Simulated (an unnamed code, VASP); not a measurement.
# Two plane-wave programs on PtPb

```
Pt Pb
1.0
     4.23579    0.00000    0.00000
    -2.11789    3.66830    0.00000
     0.00000    0.00000    5.43775
Pt Pb
2 2
Direct
  0.33333 0.66667 0.25000
  0.66667 0.33333 0.75000
  0.00000 0.00000 0.00000
  0.00000 0.00000 0.50000
```

Change from the starting cell: volume scaled by 0.99, PAW files.

Alike in both runs: task electric field gradients; functional LDA; k mesh 10 × 10 × 7; occupations fermi-dirac, width 0.05 eV; no spin polarisation.

|  | VASP | unnamed code |
| --- | --- | --- |
| version | VASP 6.6.1 | unnamed code |
| potentials or method | VASP PAW LDA potentials, release 64 (Pt_sv_GW, Pb_d) | PAW with the unnamed code's default frozen-core files, scalar-relativistic |
| plane-wave cutoff (eV) | 430 | 420 |
| valence electrons in the cell | 64 | 64 |

|  | VASP | unnamed code | unnamed code less VASP |
| --- | --- | --- | --- |
| size of Vzz on the site where it differs most (V/Å²) | 9.8 | 82.7 | +72.87 |

LDA's correlation is that of Perdew and Zunger in VASP and of Perdew and Wang (1992) in the unnamed code. One of these differences is far larger than is usual between the two programs; its cause wasn't traced.

Neither program's run includes spin-orbit coupling.

Time and hardware:

|  | VASP | unnamed code |
| --- | --- | --- |
| wall time | not given | 12 s |
| run on | 1 core | 1 thread |
| processor | AMD EPYC 7R13 (Zen 3) | Arm Neoverse V1 |
| launch command | `mpirun -np 1 vasp_std > vasp.out` | `dft run input.yaml --threads 1 --pin off --max-ram 4096MiB --backend cpu --events-out ev --progress --plain --runs-dir out` |

Each run was timed once on a shared host, so it is rough. A time includes anything else that the run computed. The unnamed code was a development build.
